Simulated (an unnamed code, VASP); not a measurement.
# Au: VASP beside the unnamed code

```
Au
1.0
     0.00000    2.02134    2.02134
     2.02134    0.00000    2.02134
     2.02134    2.02134    0.00000
Au
1
Direct
  0.00000 0.00000 0.00000
```

Alike in both runs: task single point; functional HSE06; k mesh 6 × 6 × 6; occupations fermi-dirac, width 0.05 eV; no spin polarisation.

|  | VASP | unnamed code |
| --- | --- | --- |
| version | VASP 6.6.1 | unnamed code |
| potentials or method | VASP PAW PBE potentials, release 64 (Au) | unnamed-code PAW |
| plane-wave cutoff (eV) | 520 | 420 |
| valence electrons in the cell | 11 | 19 |

```csv
,VASP,unnamed code,unnamed code less VASP
gap on the k mesh at the Fermi level (eV),none,none,-
pressure (GPa),12.5,12.5,0.00
```

A gap of «none» marks a metal or a gap that the smearing closes. VASP's potentials hold 11 valence electrons a cell and the unnamed code's 19, so a difference there can come from the potentials and not from the codes.

The k mesh is coarse, so the values compare programs but aren't converged. Neither program's run includes spin-orbit coupling.

Time and hardware:

|  | VASP | unnamed code |
| --- | --- | --- |
| wall time | not given | 7.6 s |
| run on | 1 core | 2 threads |
| processor | Intel Xeon 6975P-C (Granite Rapids) | AMD EPYC 7R43 (Zen 3) |
| launch command | `mpirun -np 1 vasp_std > vasp.out` | `dft run input.yaml --threads 2 --pin off --max-ram 5632MiB --backend cpu --events-out ev --progress --plain --runs-dir out` |

Each run was timed once on a shared host, so it is rough. A time includes anything else that the run computed. The unnamed code was a development build.
